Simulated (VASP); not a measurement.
# CuO (Cc) in VASP: a series of runs

Aim: see how the results for CuO move with the level of theory and the settings. Levels: LDA, BLYP. Tasks: single point.

All numbers are computed with VASP 6.6.1; they aren't measurements. Logs are shortened: lines on timing, memory, paths and dates and some standing lists are left out, and cuts for length are marked.

## 1. The cell of the first run

Symmetry: Cc, No. 9, monoclinic system. The conventional cell has a = 4.594 Å, b = 3.357 Å, c = 5.027 Å, α = 90.00°, β = 99.65°, γ = 90.00°. Cu (site symmetry 1) has 4 O at 1.87 to 1.98 Å within 2.5 Å. O (site symmetry 1) has 4 Cu at 1.87 to 1.98 Å and 2 O at 2.57 Å within 2.6 Å.

## 2. Single point, LDA

Input file INCAR:

```
SYSTEM = CuO
PREC = Accurate
ENCUT = 820
EDIFF = 1E-6
ISMEAR = -1
SIGMA = 0.05
LREAL = .FALSE.
LASPH = .TRUE.
NELM = 120
ALGO = Normal
ISIF = 2
LWAVE = .FALSE.
LCHARG = .FALSE.
NBANDS = 33
GGA_COMPAT = .FALSE.
```

Input file KPOINTS:

```
Automatic mesh
0
G
  10 10 5
  0 0 0
```

Input file POSCAR:

```
CuO
1.0
    2.2967863347     -1.6784226623      0.0000000000
    2.2967863347      1.6784226623      0.0000000000
   -0.8429827377      0.0000000000      4.9561566325
Cu O
2 2
Direct
    0.0032000000      0.4968000000      0.0000000000
    0.4968000000      0.0032000000      0.5000000000
    0.5714000000      0.4056000000      0.2537000000
    0.4056000000      0.5714000000      0.7537000000
```

Potentials or basis: VASP PAW LDA potentials, release 64 (Cu_sv_GW, O).

Started as:

```sh
$ cat potpaw_LDA.64/Cu_sv_GW/POTCAR potpaw_LDA.64/O/POTCAR > POTCAR
$ mpirun -np 1 vasp_std > vasp.out
```

OUTCAR:

```text
SYSTEM = CuO
   PREC = Accurate
   ENCUT = 820
   EDIFF = 1E-6
   ISMEAR = -1
   LREAL = .FALSE.
   LASPH = .TRUE.
   NELM = 120
   ISIF = 2

 ion  position               nearest neighbor table
   1  0.003  0.497  0.000-   4 1.87   3 1.89   4 1.94   3 1.98
   2  0.497  0.003  0.500-   3 1.87   4 1.89   3 1.94   4 1.98
   3  0.571  0.406  0.254-   2 1.87   1 1.89   2 1.94   1 1.98
   4  0.406  0.571  0.754-   1 1.87   2 1.89   1 1.94   2 1.98

  LATTYP: Found a base centered monoclinic cell.
 ALAT       =     4.5935726694
 B/A-ratio  =     0.7307700490
 C/A-ratio  =     1.0944283419
 COS(beta)  =    -0.1676798045

  Lattice vectors:

 A1 = (   2.2967863347,  -1.6784226623,   0.0000000000)
 A2 = (   2.2967863347,   1.6784226623,   0.0000000000)
 A3 = (  -0.8429827377,   0.0000000000,   4.9561566325)

Analysis of symmetry for initial positions (statically):
=====================================================================
 Subroutine PRICEL returns:
 Original cell was already a primitive cell.

 Routine SETGRP: Setting up the symmetry group for a
 base centered monoclinic supercell.

 Subroutine GETGRP returns: Found  2 space group operations
 (whereof  1 operations were pure point group operations)
 out of a pool of  4 trial point group operations.

The static configuration has the point symmetry C_1 .
 The point group associated with its full space group is C_1h.

Analysis of symmetry for dynamics (positions and initial velocities):
=====================================================================
 Subroutine PRICEL returns:
 Original cell was already a primitive cell.

 Routine SETGRP: Setting up the symmetry group for a
 base centered monoclinic supercell.

 Subroutine GETGRP returns: Found  2 space group operations
 (whereof  1 operations were pure point group operations)
 out of a pool of  4 trial point group operations.

The dynamic configuration has the point symmetry C_1 .
 The point group associated with its full space group is C_1h.

 Subroutine INISYM returns: Found  2 space group operations
 (whereof  1 operations are pure point group operations),
 and found     1 'primitive' translations

----------------------------------------------------------------------------------------

                                     Primitive cell

  volume of cell :      38.2118

  direct lattice vectors                    reciprocal lattice vectors
     2.296786335 -1.678422662  0.000000000     0.217695478 -0.297898742  0.037027387
     2.296786335  1.678422662  0.000000000     0.217695478  0.297898742  0.037027387
    -0.842982738  0.000000000  4.956156632     0.000000000  0.000000000  0.201769249

  length of vectors
     2.844702111  2.844702111  5.027336120     0.370818027  0.370818027  0.201769249

  position of ions in fractional coordinates (direct lattice)
     0.003200000  0.496800000  0.000000000
     0.496800000  0.003200000  0.500000000
     0.571400000  0.405600000  0.253700000
     0.405600000  0.571400000  0.753700000

  ion indices of the primitive-cell ions
   primitive index   ion index
                 1           1
                 2           2
                 3           3
                 4           4

----------------------------------------------------------------------------------------

 KPOINTS: Automatic mesh

Automatic generation of k-mesh.
 Grid dimensions read from file:
 generate k-points for:   10   10    5

 Generating k-lattice:

  Cartesian coordinates                     Fractional coordinates (reciprocal lattice)
     0.021769548 -0.029789874  0.003702739     0.100000000  0.000000000  0.000000000
     0.021769548  0.029789874  0.003702739     0.000000000  0.100000000  0.000000000
     0.000000000  0.000000000  0.040353850     0.000000000  0.000000000  0.200000000

  Length of vectors
     0.037081803  0.037081803  0.040353850

  Shift w.r.t. Gamma in fractional coordinates (k-lattice)
     0.000000000  0.000000000  0.000000000

 Subroutine IBZKPT returns following result:
 ===========================================

 Found    141 irreducible k-points:

 Following reciprocal coordinates:
            Coordinates               Weight
  0.000000  0.000000  0.000000      1.000000
  0.100000  0.000000  0.000000      4.000000
  0.200000  0.000000  0.000000      4.000000
  0.300000  0.000000  0.000000      4.000000
  0.400000  0.000000  0.000000      4.000000
  0.500000  0.000000  0.000000      2.000000
[... 16 lines left out ...]
  0.300000  0.300000  0.000000      2.000000
  0.400000  0.300000  0.000000      4.000000
 [... further k-points ...]
   k-points           NKPTS =    141   k-points in BZ     NKDIM =    141   number of bands    NBANDS=     33
   number of dos      NEDOS =    301   number of ions     NIONS =      4
   total plane-waves  NPLWV =  37632
   dimension x,y,z NGX =    28 NGY =   28 NGZ =   48
   dimension x,y,z NGXF=    56 NGYF=   56 NGZF=   96
   ions per type =               2   2
   NGX,Y,Z   is equivalent  to a cutoff of  16.36, 16.36, 15.87 a.u.
   NGXF,Y,Z  is equivalent  to a cutoff of  32.73, 32.73, 31.75 a.u.
 SYSTEM =  CuO
   PREC   = accura    normal or accurate (medium, high low for compatibility)
   ISTART =      0    job   : 0-new  1-cont  2-samecut
   ICHARG =      2    charge: 1-file 2-atom 10-const
   ISPIN  =      1    spin polarized calculation?
   LNONCOLLINEAR =      F non collinear calculations
   LSORBIT =      F    spin-orbit coupling
   LASPH  =      T    aspherical Exc in radial PAW
   ENCUT  =  820.0 eV  60.27 Ry    7.76 a.u.   6.64  6.64 11.74*2*pi/ulx,y,z
   NELM   =    120;   NELMIN=  2; NELMDL= -5     # of ELM steps
   EDIFF  = 0.1E-05   stopping-criterion for ELM
   LREAL  =      F    real-space projection
   EDIFFG = 0.1E-04   stopping-criterion for IOM
   NSW    =      0    number of steps for IOM
   IBRION =     -1    ionic relax: 0-MD 1-quasi-New 2-CG
   NFREE  =      0    steps in history (QN), initial steepest desc. (CG)
   ISIF   =      2    stress and relaxation
   ISYM   =      2    0-nonsym 1-usesym 2-fastsym
   POTIM  = 0.5000    time-step for ionic-motion
   TEBEG  =    0.0;   TEEND  =   0.0 temperature during run
   PSTRESS=    0.0 pullay stress
   NELECT =      50.0000    total number of electrons
   NUPDOWN=      -1.0000    fix difference up-down
   EMIN   =  10.00;   EMAX   =-10.00  energy-range for DOS
   EFERMI =   0.00;   METHOD = LEGACY
   ISMEAR =    -1;   SIGMA  =   0.05  broadening in eV -4-tet -1-fermi 0-gaus
   EFERMI_NEDOS =   21; number of points for ismear=-14 and -15
   IALGO  =     38    algorithm
   IMIX   =      4    mixing-type and parameters
     AMIX     =   0.40;   BMIX     =  1.00
     AMIX_MAG =   1.60;   BMIX_MAG =  1.00
  volume/ion in A,a.u.               =       9.55        64.47
  Fermi-wavevector in a.u.,A,eV,Ry     =   1.790602  3.383748 43.623778  3.206257
  Thomas-Fermi vector in A             =   2.853340
   LORBIT       =      0    0 simple, 1 ext, 2 COOP (PROOUT), +10 PAW based schemes
   GGA     = CA    functional components
   LHFCALC =     F    Hartree Fock is set to
   AEXX    =    0.0000 exact exchange contribution
   IVDW    =     0    specifies the selected vdW correction
   LEPSILON=     F    determine dielectric tensor
   LRPA    =     F    only Hartree local field effects (RPA)
 non-spin polarized calculation
  energy-cutoff  :      820.00
  volume of cell :       38.21
 maximum number of plane-waves:      2053
   NGX = 13   NGY = 13   NGZ = 23

 number of electron      50.0000012 magnetization

 Free energy of the ion-electron system (eV)
  ---------------------------------------------------
  ext. energy  EPLUGINS =         0.00000000
  ---------------------------------------------------
  free energy    TOTEN  =       -23.47895350 eV

  energy without entropy =      -23.46065587  energy(sigma->0) =      -23.46980468

 E-fermi :   6.1595     XC(G=0): -13.2109

 val. band max:        6.1490734909   @ k =   0.5000   0.1000   0.2000
 cond. band min:       6.1632846844   @ k =  -0.1000   0.0000   0.4000
 fundamental gap:      0.0142111935
 Fermi energy:         6.1595007387

 k-point     1 :       0.0000    0.0000    0.0000
  band No.  band energies     occupation
      1    -105.5403      2.00000
      2    -105.5393      2.00000
      3     -63.6577      2.00000
      4     -63.6573      2.00000
      5     -63.6278      2.00000
      6     -63.6148      2.00000
[... 25 lines left out ...]
     32      22.6031      0.00000
     33      23.1275      0.00000

 k-point     2 :       0.1000    0.0000    0.0000
  band No.  band energies     occupation
      1    -105.5401      2.00000
      2    -105.5392      2.00000
      3     -63.6593      2.00000
      4     -63.6575      2.00000
      5     -63.6274      2.00000
      6     -63.6149      2.00000
[... 25 lines left out ...]
     32      22.2416      0.00000
     33      23.4997      0.00000

 k-point     3 :       0.2000    0.0000    0.0000
  band No.  band energies     occupation
      1    -105.5398      2.00000
      2    -105.5390      2.00000
      3     -63.6638      2.00000
      4     -63.6576      2.00000
      5     -63.6264      2.00000
      6     -63.6156      2.00000
[... 25 lines left out ...]
     32      21.3417      0.00000
     33      22.9938      0.00000

 k-point     4 :       0.3000    0.0000    0.0000
  band No.  band energies     occupation
      1    -105.5393      2.00000
      2    -105.5387      2.00000
      3     -63.6694      2.00000
      4     -63.6577      2.00000
      5     -63.6247      2.00000
      6     -63.6167      2.00000
[... 673 lines left out ...]
     32      20.1081      0.00000
     33      20.6212      0.00000

 k-point    23 :       0.3000    0.3000    0.0000
  band No.  band energies     occupation
      1    -105.5385      2.00000
      2    -105.5382      2.00000
      3     -63.6711      2.00000
      4     -63.6674      2.00000
      5     -63.6254      2.00000
      6     -63.6150      2.00000
[... 25 lines left out ...]
     32      20.9763      0.00000
     33      21.4870      0.00000

 k-point    24 :       0.4000    0.3000    0.0000
  band No.  band energies     occupation
      1    -105.5382      2.00000
      2    -105.5379      2.00000
      3     -63.6747      2.00000
      4     -63.6685      2.00000
      5     -63.6245      2.00000
      6     -63.6154      2.00000
[... 25 lines left out ...]
     32      19.7653      0.00000
     33      20.7640      0.00000

 [... further k-points ...]

------------------------ aborting loop because EDIFF is reached ----------------------------------------

  FORCE on cell =-STRESS in cart. coord.  units (eV):
  Direction    XX          YY          ZZ          XY          YZ          ZX
  --------------------------------------------------------------------------------------
  -------------------------------------------------------------------------------------
  Total        0.3915598      0.6616343      0.3714977      0.0000000      0.0000000     -0.4971810
  in kB       16.4176776     27.7416078     15.5764964      0.0000000      0.0000000    -20.8462614
  external PRESSURE =      19.9119273 kB  Pullay stress =       0.0000000 kB

 VOLUME and BASIS-vectors are now :
 -----------------------------------------------------------------------------
  energy-cutoff  :      820.00
  volume of cell :       38.21
      direct lattice vectors                 reciprocal lattice vectors
     2.296786335 -1.678422662  0.000000000     0.217695478 -0.297898742  0.037027387
     2.296786335  1.678422662  0.000000000     0.217695478  0.297898742  0.037027387
    -0.842982738  0.000000000  4.956156632     0.000000000  0.000000000  0.201769249

 POSITION                                       TOTAL-FORCE (eV/Angst)
 -----------------------------------------------------------------------------------
      1.14839      0.82847      0.00000        -0.731464      0.413735      0.286729
      0.72690     -0.82847      2.47808        -0.731464     -0.413735      0.286729
      2.03010     -0.27828      1.25738         0.731464      0.292233     -0.286729
      1.60860      0.27828      3.73546         0.731464     -0.292233     -0.286729
 -----------------------------------------------------------------------------------
    total drift:                                0.000414      0.000000      0.000497

  FREE ENERGIE OF THE ION-ELECTRON SYSTEM (eV)
  ---------------------------------------------------
  free  energy   TOTEN  =       -23.4789535039 eV

  energy  without entropy=      -23.4606558658  energy(sigma->0) =      -23.46980468
```

Wall time 2.6 min (1 thread of Intel Xeon 6975P-C (Granite Rapids), shared host); peak memory 0.41 GiB.

What came out:

```
Free energy            : -23.4790 eV
Pressure               : 2.0 GPa
Largest force          : 0.888 eV/Å
Band gap on the k mesh : zero (bands 25 and 26 overlap by 0.60 eV)
```

Forces in eV/Å, atoms in the order of the input:
```
Cu  -0.731  0.414  0.287
Cu  -0.731 -0.414  0.287
O    0.731  0.292 -0.287
O    0.731 -0.292 -0.287
```

Stress tensor (GPa, compression positive):
```
 1.64  0.00 -2.08
 0.00  2.77  0.00
-2.08  0.00  1.56
```

Levels at points of the mesh, in eV from the Fermi level:
```tsv
k point	band 21	band 22	band 23	band 24	band 25	band 26	band 27	band 28	band 29	band 30
(0.00, 0.00, 0.00)	-2.54	-2.41	-2.33	-1.76	0.23	0.98	1.93	5.99	8.40	13.39
(0.50, 0.00, 0.00)	-2.20	-1.72	-1.62	-1.51	-0.04	0.28	4.71	6.45	7.12	11.26
(0.50, 0.50, 0.00)	-2.31	-2.31	-1.73	-1.31	-0.69	1.13	3.05	7.10	8.50	10.32
```

Caveat: semilocal functionals often make such compounds metallic where correlation or magnetic order opens a gap, which also shifts bond lengths.

(Part 1 of 2 ends here.)

The gap in the log of VASP goes by the Fermi energy; the results here count the filled bands.